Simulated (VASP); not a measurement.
# Dy3GaS2 (P4/mmm) in VASP: single point with PBE

Aim: the single point of Dy3GaS2 with PBE.

All numbers are computed with VASP 6.6.1; they aren't measurements. Logs are shortened: lines on timing, memory, paths and dates and some standing lists are left out, and cuts for length are marked.

### 1 The cell of the first run

The structure is tetragonal, space group P4/mmm (No. 123). Conventional cell: a = 3.734 Å, b = 3.734 Å, c = 12.838 Å, α = 90.00°, β = 90.00°, γ = 90.00°. Dy (site symmetry 4mm) has 1 Ga at 2.83 Å and 5 Dy at 3.59 to 3.73 Å and 4 S at 3.87 Å within 3.9 Å. Dy (site symmetry 4/mmm) has 4 S at 2.64 Å and 6 Dy at 3.59 to 3.73 Å within 3.8 Å. Ga (site symmetry 4/mmm) has 4 S at 2.64 Å and 2 Dy at 2.83 Å within 3.5 Å. Within 3.5 Å of S (site symmetry 4/mmm) lie 4 Dy at 2.64 Å. Within 3.5 Å of S (site symmetry 4/mmm) lie 4 Ga at 2.64 Å.

The cell was generated, and may not be a known phase.

### 2 Single point, PBE

INCAR

```
  ALGO = Normal
  EDIFF = 1E-6
  ENCUT = 500
  GGA = PE
  GGA_COMPAT = F
  ISIF = 2
  ISMEAR = 0
  LASPH = T
  LCHARG = T
  LELF = T
  LMAXMIX = 6
  LREAL = F
  LVHAR = T
  LWAVE = F
  NBANDS = 35
  NELM = 200
  PREC = Accurate
  SIGMA = 0.2
```

KPOINTS

```
k-points
0
Gamma
  4 4 2
```

POSCAR

```
Dy3GaS2
1.0
    3.7337390559      0.0000000000      0.0000000000
    0.0000000000      3.7337390559      0.0000000000
    0.0000000000      0.0000000000     12.8379581459
Dy Ga S
3 1 2
Direct
    0.0000000000      0.0000000000      0.2201102348
    0.0000000000      0.0000000000      0.7798897652
    0.0000000000      0.0000000000      0.5000000000
    0.0000000000      0.0000000000      0.0000000000
    0.5000000000      0.5000000000      0.5000000000
    0.5000000000      0.5000000000      0.0000000000
```

Potentials or basis: VASP PAW PBE potentials, release 64 (Dy_3, Ga_d, S), 4f in core.

Launch:

```sh
> cat potpaw_PBE.64/Dy_3/POTCAR potpaw_PBE.64/Ga_d/POTCAR potpaw_PBE.64/S/POTCAR > POTCAR
> mpirun -np 1 vasp_std > vasp.out
```

OUTCAR:

```text
EDIFF = 1E-6
   ENCUT = 500
   GGA = PE
   ISIF = 2
   ISMEAR = 0
   LASPH = T
   LREAL = F
   NELM = 200
   PREC = Accurate

 ion  position               nearest neighbor table
   1  0.000  0.000  0.220-   4 2.83   3 3.59
   2  0.000  0.000  0.780-   4 2.83   3 3.59
   3  0.000  0.000  0.500-   5 2.64   5 2.64   5 2.64   5 2.64   1 3.59   2 3.59
   4  0.000  0.000  0.000-   6 2.64   6 2.64   6 2.64   6 2.64   1 2.83   2 2.83
   5  0.500  0.500  0.500-   3 2.64   3 2.64   3 2.64   3 2.64
   6  0.500  0.500  0.000-   4 2.64   4 2.64   4 2.64   4 2.64

  LATTYP: Found a simple tetragonal cell.
 ALAT       =     3.7337390559
 C/A-ratio  =     3.4383651224

  Lattice vectors:

 A1 = (   3.7337390559,   0.0000000000,   0.0000000000)
 A2 = (   0.0000000000,   3.7337390559,   0.0000000000)
 A3 = (   0.0000000000,   0.0000000000,  12.8379581459)

Analysis of symmetry for initial positions (statically):
=====================================================================
 Subroutine PRICEL returns:
 Original cell was already a primitive cell.

 Routine SETGRP: Setting up the symmetry group for a
 simple tetragonal supercell.

 Subroutine GETGRP returns: Found 16 space group operations
 (whereof 16 operations were pure point group operations)
 out of a pool of 16 trial point group operations.

The static configuration has the point symmetry D_4h.

Analysis of symmetry for dynamics (positions and initial velocities):
=====================================================================
 Subroutine PRICEL returns:
 Original cell was already a primitive cell.

 Routine SETGRP: Setting up the symmetry group for a
 simple tetragonal supercell.

 Subroutine GETGRP returns: Found 16 space group operations
 (whereof 16 operations were pure point group operations)
 out of a pool of 16 trial point group operations.

The dynamic configuration has the point symmetry D_4h.

 Subroutine INISYM returns: Found 16 space group operations
 (whereof 16 operations are pure point group operations),
 and found     1 'primitive' translations

----------------------------------------------------------------------------------------

                                     Primitive cell

  volume of cell :     178.9715

[... 82 lines left out ...]
   NELM   =    200;   NELMIN=  2; NELMDL= -5     # of ELM steps
   EDIFF  = 0.1E-05   stopping-criterion for ELM
   LREAL  =      F    real-space projection
   EDIFFG = 0.1E-04   stopping-criterion for IOM
   NSW    =      0    number of steps for IOM
   IBRION =     -1    ionic relax: 0-MD 1-quasi-New 2-CG
   NFREE  =      0    steps in history (QN), initial steepest desc. (CG)
   ISIF   =      2    stress and relaxation
   ISYM   =      2    0-nonsym 1-usesym 2-fastsym
   POTIM  = 0.5000    time-step for ionic-motion
   TEBEG  =    0.0;   TEEND  =   0.0 temperature during run
   PSTRESS=    0.0 pullay stress
   NELECT =      52.0000    total number of electrons
   NUPDOWN=      -1.0000    fix difference up-down
   EMIN   =  10.00;   EMAX   =-10.00  energy-range for DOS
   EFERMI =   0.00;   METHOD = LEGACY
   ISMEAR =     0;   SIGMA  =   0.20  broadening in eV -4-tet -1-fermi 0-gaus
   EFERMI_NEDOS =   21; number of points for ismear=-14 and -15
   IALGO  =     38    algorithm
   IMIX   =      4    mixing-type and parameters
     AMIX     =   0.40;   BMIX     =  1.00
     AMIX_MAG =   1.60;   BMIX_MAG =  1.00
  volume/ion in A,a.u.               =      29.83       201.29
  Fermi-wavevector in a.u.,A,eV,Ry     =   1.084296  2.049023 15.996349  1.175699
  Thomas-Fermi vector in A             =   2.220383
   LORBIT       =      0    0 simple, 1 ext, 2 COOP (PROOUT), +10 PAW based schemes
   GGA     = PE    functional components
   LHFCALC =     F    Hartree Fock is set to
   AEXX    =    0.0000 exact exchange contribution
   IVDW    =     0    specifies the selected vdW correction
   LEPSILON=     F    determine dielectric tensor
   LRPA    =     F    only Hartree local field effects (RPA)
 non-spin polarized calculation
 Gauss-broadening in eV      SIGMA  =   0.20
  energy-cutoff  :      500.00
  volume of cell :      178.97
 maximum number of plane-waves:      4584
 NGX is ok and might be reduce to    28
   NGX = 13   NGY = 13   NGZ = 47

 number of electron      51.9999996 magnetization

 Free energy of the ion-electron system (eV)
  ---------------------------------------------------
  ext. energy  EPLUGINS =         0.00000000
  ---------------------------------------------------
  free energy    TOTEN  =       -26.02214379 eV

  energy without entropy =      -25.87043377  energy(sigma->0) =      -25.94628878

 E-fermi :   3.3149     XC(G=0):  -9.1594

 val. band max:        3.2842321449   @ k =   0.5000   0.0000   0.0000
 cond. band min:       3.3263593194   @ k =   0.2500   0.2500   0.0000
 fundamental gap:      0.0421271745
 Fermi energy:         3.3149323803

 k-point     1 :       0.0000    0.0000    0.0000
  band No.  band energies     occupation
      1     -20.9257      2.00000
      2     -20.9104      2.00000
      3     -20.8852      2.00000
      4     -20.8852      2.00000
      5     -20.8852      2.00000
      6     -20.8852      2.00000
[... 445 lines left out ...]
     34       5.7159      0.00000
     35       6.1550      0.00000

------------------------ aborting loop because EDIFF is reached ----------------------------------------

  FORCE on cell =-STRESS in cart. coord.  units (eV):
  Direction    XX          YY          ZZ          XY          YZ          ZX
  --------------------------------------------------------------------------------------
  -------------------------------------------------------------------------------------
  Total        0.0297488      0.0297488      0.0734354      0.0000000     -0.0000000      0.0000000
  in kB        0.2663150      0.2663150      0.6574040      0.0000000     -0.0000000      0.0000000
  external PRESSURE =       0.3966780 kB  Pullay stress =       0.0000000 kB

 VOLUME and BASIS-vectors are now :
 -----------------------------------------------------------------------------
  energy-cutoff  :      500.00
  volume of cell :      178.97
      direct lattice vectors                 reciprocal lattice vectors
     3.733739056  0.000000000  0.000000000     0.267828036  0.000000000  0.000000000
     0.000000000  3.733739056  0.000000000     0.000000000  0.267828036  0.000000000
     0.000000000  0.000000000 12.837958146     0.000000000  0.000000000  0.077894007

 POSITION                                       TOTAL-FORCE (eV/Angst)
 -----------------------------------------------------------------------------------
      0.00000      0.00000      2.82577        -0.000000     -0.000000      0.012041
      0.00000      0.00000     10.01219         0.000000      0.000000     -0.012041
      0.00000      0.00000      6.41898         0.000000      0.000000      0.000000
      0.00000      0.00000      0.00000         0.000000      0.000000      0.000000
      1.86687      1.86687      6.41898         0.000000      0.000000      0.000000
      1.86687      1.86687      0.00000         0.000000      0.000000      0.000000
 -----------------------------------------------------------------------------------
    total drift:                               -0.000000      0.000000     -0.000000

  FREE ENERGIE OF THE ION-ELECTRON SYSTEM (eV)
  ---------------------------------------------------
  free  energy   TOTEN  =       -26.0221437853 eV

  energy  without entropy=      -25.8704337657  energy(sigma->0) =      -25.94628878
```

Wall time 41 s (1 thread of AMD EPYC 9R45 (Zen 5), shared host); peak memory 0.26 GiB.

What came out:

* Free energy: -26.0221 eV
* Pressure: 0.0 GPa
* Largest force: 0.012 eV/Å
* Band gap on the k mesh: zero (bands 26 and 27 overlap by 0.92 eV)

Forces on the atoms (eV/Å):
```
Dy   0.000  0.000  0.012
Dy   0.000  0.000 -0.012
Dy   0.000  0.000  0.000
Ga   0.000  0.000  0.000
S    0.000  0.000  0.000
S    0.000  0.000  0.000
```

Caveat: the k points lie up to 0.42 Å⁻¹ apart, too coarse for converged energies and pressures of a metal; spin-orbit coupling is left out, which moves the levels of the heavy elements; the 4f electrons are frozen in the core, so they carry no moment and show no levels; the run has no spin polarisation. Spin polarisation is off, so any magnetic state and its effect on volume and gap are missing.

The gap in the log of VASP goes by the Fermi energy; the results here count the filled bands.